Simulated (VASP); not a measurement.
# MgO (Fm-3m) in VASP: single point with PBE

Aim: the single point of MgO with PBE.

Program: VASP 6.6.1. These are calculated values, not measurements. Logs are shortened: lines on timing, memory, paths and dates and some standing lists are left out, and cuts for length are marked.

### 1 The cell of the first run

The structure is cubic, space group Fm-3m (No. 225). Conventional cell: a = 4.218 Å, b = 4.218 Å, c = 4.218 Å, α = 90.00°, β = 90.00°, γ = 90.00°. Within 2.8 Å of Mg (site symmetry m-3m) lie 6 O at 2.11 Å. Within 2.8 Å of O (site symmetry m-3m) lie 6 Mg at 2.11 Å.

### 2 Single point, PBE

File INCAR:

```
SYSTEM = MgO
ALGO = Normal ; EDIFF = 1E-6
ENCUT = 840 ; GGA = PE
GGA_COMPAT = .False. ; ISIF = 2
ISMEAR = -1 ; LASPH = .True.
LCHARG = .False. ; LREAL = .False.
LWAVE = .False. ; NBANDS = 15
NELM = 120 ; PREC = Accurate
SIGMA = 0.05
```

File KPOINTS:

```
k-points
0
Gamma
  8 8 8
  0 0 0
```

File POSCAR:

```
MgO
1.0
    0.0000000000      2.1090500000      2.1090500000
    2.1090500000      0.0000000000      2.1090500000
    2.1090500000      2.1090500000      0.0000000000
Mg O
1 1
Direct
    0.0000000000      0.0000000000      0.0000000000
    0.5000000000      0.5000000000      0.5000000000
```

Potentials or basis: VASP PAW PBE potentials, release 64 (Mg_sv, O).

Started as:

```console
$ cat potpaw_PBE.64/Mg_sv/POTCAR potpaw_PBE.64/O/POTCAR > POTCAR
$ mpirun -np 1 vasp_std > vasp.out
```

OUTCAR:

```text
SYSTEM = MgO
   EDIFF = 1E-6
   ENCUT = 840
   GGA = PE
   ISIF = 2
   ISMEAR = -1
   LASPH = .True.
   LREAL = .False.
   NELM = 120
   PREC = Accurate

 ion  position               nearest neighbor table
   1  0.000  0.000  0.000-   2 2.11   2 2.11   2 2.11   2 2.11   2 2.11   2 2.11
   2  0.500  0.500  0.500-   1 2.11   1 2.11   1 2.11   1 2.11   1 2.11   1 2.11

  LATTYP: Found a face centered cubic cell.
 ALAT       =     4.2181000000

  Lattice vectors:

 A1 = (   0.0000000000,   2.1090500000,   2.1090500000)
 A2 = (   2.1090500000,   0.0000000000,   2.1090500000)
 A3 = (   2.1090500000,   2.1090500000,   0.0000000000)

Analysis of symmetry for initial positions (statically):
=====================================================================
 Subroutine PRICEL returns:
 Original cell was already a primitive cell.

 Routine SETGRP: Setting up the symmetry group for a
 face centered cubic supercell.

 Subroutine GETGRP returns: Found 48 space group operations
 (whereof 48 operations were pure point group operations)
 out of a pool of 48 trial point group operations.

The static configuration has the point symmetry O_h .

Analysis of symmetry for dynamics (positions and initial velocities):
=====================================================================
 Subroutine PRICEL returns:
 Original cell was already a primitive cell.

 Routine SETGRP: Setting up the symmetry group for a
 face centered cubic supercell.

 Subroutine GETGRP returns: Found 48 space group operations
 (whereof 48 operations were pure point group operations)
 out of a pool of 48 trial point group operations.

The dynamic configuration has the point symmetry O_h .

 Subroutine INISYM returns: Found 48 space group operations
 (whereof 48 operations are pure point group operations),
 and found     1 'primitive' translations

----------------------------------------------------------------------------------------

                                     Primitive cell

  volume of cell :      18.7625

  direct lattice vectors                    reciprocal lattice vectors
     0.000000000  2.109050000  2.109050000    -0.237073564  0.237073564  0.237073564
     2.109050000  0.000000000  2.109050000     0.237073564 -0.237073564  0.237073564
     2.109050000  2.109050000  0.000000000     0.237073564  0.237073564 -0.237073564

  length of vectors
     2.982647114  2.982647114  2.982647114     0.410623458  0.410623458  0.410623458

  position of ions in fractional coordinates (direct lattice)
     0.000000000  0.000000000  0.000000000
     0.500000000  0.500000000  0.500000000

  ion indices of the primitive-cell ions
   primitive index   ion index
                 1           1
                 2           2

----------------------------------------------------------------------------------------

 KPOINTS: k-points

Automatic generation of k-mesh.
 Grid dimensions read from file:
 generate k-points for:    8    8    8

 Generating k-lattice:

  Cartesian coordinates                     Fractional coordinates (reciprocal lattice)
    -0.029634195  0.029634195  0.029634195     0.125000000  0.000000000  0.000000000
     0.029634195 -0.029634195  0.029634195     0.000000000  0.125000000  0.000000000
     0.029634195  0.029634195 -0.029634195     0.000000000  0.000000000  0.125000000

  Length of vectors
     0.051327932  0.051327932  0.051327932

  Shift w.r.t. Gamma in fractional coordinates (k-lattice)
     0.000000000  0.000000000  0.000000000

 Subroutine IBZKPT returns following result:
 ===========================================

 Found     29 irreducible k-points:

 Following reciprocal coordinates:
            Coordinates               Weight
  0.000000  0.000000  0.000000      1.000000
  0.125000  0.000000  0.000000      8.000000
  0.250000  0.000000  0.000000      8.000000
  0.375000  0.000000  0.000000      8.000000
  0.500000  0.000000  0.000000      4.000000
  0.125000  0.125000  0.000000      6.000000
[... 16 lines left out ...]
  0.500000  0.250000  0.125000     48.000000
 -0.375000  0.250000  0.125000     24.000000
 [... further k-points ...]
   k-points           NKPTS =     29   k-points in BZ     NKDIM =     29   number of bands    NBANDS=     15
   number of dos      NEDOS =    301   number of ions     NIONS =      2
   total plane-waves  NPLWV =  21952
   dimension x,y,z NGX =    28 NGY =   28 NGZ =   28
   dimension x,y,z NGXF=    56 NGYF=   56 NGZF=   56
   ions per type =               1   1
   NGX,Y,Z   is equivalent  to a cutoff of  15.61, 15.61, 15.61 a.u.
   NGXF,Y,Z  is equivalent  to a cutoff of  31.21, 31.21, 31.21 a.u.
 SYSTEM =  MgO
   PREC   = accura    normal or accurate (medium, high low for compatibility)
   ISTART =      0    job   : 0-new  1-cont  2-samecut
   ICHARG =      2    charge: 1-file 2-atom 10-const
   ISPIN  =      1    spin polarized calculation?
   LNONCOLLINEAR =      F non collinear calculations
   LSORBIT =      F    spin-orbit coupling
   LASPH  =      T    aspherical Exc in radial PAW
   ENCUT  =  840.0 eV  61.74 Ry    7.86 a.u.   7.05  7.05  7.05*2*pi/ulx,y,z
   NELM   =    120;   NELMIN=  2; NELMDL= -5     # of ELM steps
   EDIFF  = 0.1E-05   stopping-criterion for ELM
   LREAL  =      F    real-space projection
   EDIFFG = 0.1E-04   stopping-criterion for IOM
   NSW    =      0    number of steps for IOM
   IBRION =     -1    ionic relax: 0-MD 1-quasi-New 2-CG
   NFREE  =      0    steps in history (QN), initial steepest desc. (CG)
   ISIF   =      2    stress and relaxation
   ISYM   =      2    0-nonsym 1-usesym 2-fastsym
   POTIM  = 0.5000    time-step for ionic-motion
   TEBEG  =    0.0;   TEEND  =   0.0 temperature during run
   PSTRESS=    0.0 pullay stress
   NELECT =      16.0000    total number of electrons
   NUPDOWN=      -1.0000    fix difference up-down
   EMIN   =  10.00;   EMAX   =-10.00  energy-range for DOS
   EFERMI =   0.00;   METHOD = LEGACY
   ISMEAR =    -1;   SIGMA  =   0.05  broadening in eV -4-tet -1-fermi 0-gaus
   EFERMI_NEDOS =   21; number of points for ismear=-14 and -15
   IALGO  =     38    algorithm
   IMIX   =      4    mixing-type and parameters
     AMIX     =   0.40;   BMIX     =  1.00
     AMIX_MAG =   1.60;   BMIX_MAG =  1.00
  volume/ion in A,a.u.               =       9.38        63.31
  Fermi-wavevector in a.u.,A,eV,Ry     =   1.552451  2.933707 32.791465  2.410105
  Thomas-Fermi vector in A             =   2.656825
   LORBIT       =      0    0 simple, 1 ext, 2 COOP (PROOUT), +10 PAW based schemes
   GGA     = PE    functional components
   LHFCALC =     F    Hartree Fock is set to
   AEXX    =    0.0000 exact exchange contribution
   IVDW    =     0    specifies the selected vdW correction
   LEPSILON=     F    determine dielectric tensor
   LRPA    =     F    only Hartree local field effects (RPA)
 non-spin polarized calculation
  energy-cutoff  :      840.00
  volume of cell :       18.76
 maximum number of plane-waves:      1056
   NGX = 15   NGY = 15   NGZ = 15

 number of electron      15.9999995 magnetization

 Free energy of the ion-electron system (eV)
  ---------------------------------------------------
  ext. energy  EPLUGINS =         0.00000000
  ---------------------------------------------------
  free energy    TOTEN  =       -11.87723987 eV

  energy without entropy =      -11.87723987  energy(sigma->0) =      -11.87723987

 E-fermi :   4.1282     XC(G=0): -11.3695

 val. band max:        2.8845853840   @ k =   0.0000   0.0000   0.0000
 cond. band min:       7.5827707019   @ k =   0.0000   0.0000   0.0000
 fundamental gap:      4.6981853179
 Fermi energy:         4.1282321127

 k-point     1 :       0.0000    0.0000    0.0000
  band No.  band energies     occupation
      1     -69.3984      2.00000
      2     -36.1236      2.00000
      3     -36.1236      2.00000
      4     -36.1236      2.00000
      5     -14.3421      2.00000
      6       2.8846      2.00000
      7       2.8846      2.00000
      8       2.8846      2.00000
      9       7.5828      0.00000
     10      18.6661      0.00000
     11      18.6661      0.00000
     12      18.6661      0.00000
     13      22.5678      0.00000
     14      24.3439      0.00000
     15      24.3439      0.00000

 k-point     2 :       0.1250    0.0000    0.0000
  band No.  band energies     occupation
      1     -69.3969      2.00000
      2     -36.1362      2.00000
      3     -36.1248      2.00000
      4     -36.1248      2.00000
      5     -14.1756      2.00000
      6       1.9342      2.00000
      7       2.7821      2.00000
      8       2.7821      2.00000
      9       8.4963      0.00000
     10      16.9885      0.00000
     11      19.0231      0.00000
     12      19.0231      0.00000
     13      23.3811      0.00000
     14      23.3811      0.00000
     15      24.7262      0.00000

 k-point     3 :       0.2500    0.0000    0.0000
  band No.  band energies     occupation
      1     -69.3941      2.00000
      2     -36.1665      2.00000
      3     -36.1280      2.00000
      4     -36.1280      2.00000
      5     -13.7445      2.00000
      6       0.2387      2.00000
      7       2.5456      2.00000
      8       2.5456      2.00000
      9       9.9444      0.00000
     10      15.4392      0.00000
     11      19.5148      0.00000
     12      19.5148      0.00000
     13      22.9886      0.00000
     14      22.9886      0.00000
     15      24.8617      0.00000
[... 343 lines left out ...]
 k-point    23 :       0.5000    0.2500    0.1250
  band No.  band energies     occupation
      1     -69.3895      2.00000
      2     -36.1883      2.00000
      3     -36.1510      2.00000
      4     -36.1369      2.00000
      5     -13.0702      2.00000
      6      -0.7973      2.00000
      7       1.1753      2.00000
      8       2.0233      2.00000
      9      12.3517      0.00000
     10      14.5146      0.00000
     11      16.7892      0.00000
     12      19.9975      0.00000
     13      22.5336      0.00000
     14      25.2472      0.00000
     15      28.8735      0.00000

 k-point    24 :      -0.3750    0.2500    0.1250
  band No.  band energies     occupation
      1     -69.3886      2.00000
      2     -36.1952      2.00000
      3     -36.1532      2.00000
      4     -36.1394      2.00000
      5     -12.9045      2.00000
      6      -1.0863      2.00000
      7       0.9691      2.00000
      8       1.9049      2.00000
      9      12.5331      0.00000
     10      15.0509      0.00000
     11      16.3606      0.00000
     12      19.7517      0.00000
     13      23.3704      0.00000
     14      24.9212      0.00000
     15      29.0095      0.00000

 [... further k-points ...]

------------------------ aborting loop because EDIFF is reached ----------------------------------------

  FORCE on cell =-STRESS in cart. coord.  units (eV):
  Direction    XX          YY          ZZ          XY          YZ          ZX
  --------------------------------------------------------------------------------------
  -------------------------------------------------------------------------------------
  Total        0.4750454      0.4750454      0.4750454      0.0000000      0.0000000      0.0000000
  in kB       40.5653328     40.5653328     40.5653328      0.0000000      0.0000000      0.0000000
  external PRESSURE =      40.5653328 kB  Pullay stress =       0.0000000 kB

 VOLUME and BASIS-vectors are now :
 -----------------------------------------------------------------------------
  energy-cutoff  :      840.00
  volume of cell :       18.76
      direct lattice vectors                 reciprocal lattice vectors
     0.000000000  2.109050000  2.109050000    -0.237073564  0.237073564  0.237073564
     2.109050000  0.000000000  2.109050000     0.237073564 -0.237073564  0.237073564
     2.109050000  2.109050000  0.000000000     0.237073564  0.237073564 -0.237073564

 POSITION                                       TOTAL-FORCE (eV/Angst)
 -----------------------------------------------------------------------------------
      0.00000      0.00000      0.00000         0.000000      0.000000      0.000000
      2.10905      2.10905      2.10905         0.000000     -0.000000     -0.000000
 -----------------------------------------------------------------------------------
    total drift:                                0.000000      0.000000      0.000000

  FREE ENERGIE OF THE ION-ELECTRON SYSTEM (eV)
  ---------------------------------------------------
  free  energy   TOTEN  =       -11.8772398742 eV

  energy  without entropy=      -11.8772398742  energy(sigma->0) =      -11.87723987
```

Wall time 14 s (1 thread of Intel Xeon Platinum 8259CL at 2.50GHz (Skylake/Cascade Lake), shared host); peak memory 0.15 GiB.

What came out:

| Quantity | Value |
| --- | --- |
| Free energy | -11.8772 eV |
| Pressure | 4.1 GPa |
| Band gap on the k mesh | 4.70 eV |

Levels at points of the mesh, in eV from the valence-band top:
```
           k point  band 4  band 5  band 6  band 7  band 8  band 9  band 10  band 11  band 12  band 13
(0.00, 0.00, 0.00)  -39.01  -17.23    0.00    0.00    0.00    4.70    15.78    15.78    15.78    19.68
(0.50, 0.00, 0.00)  -39.02  -15.92   -4.59   -0.65   -0.65    7.88    12.57    16.29    16.29    20.89
(0.50, 0.50, 0.00)  -39.04  -15.71   -4.04   -1.33   -1.33    9.12     9.96    13.06    18.93    18.93
```

Caveat: the cell stands under pressure. As with any semilocal functional, this PBE gap is likely too small.
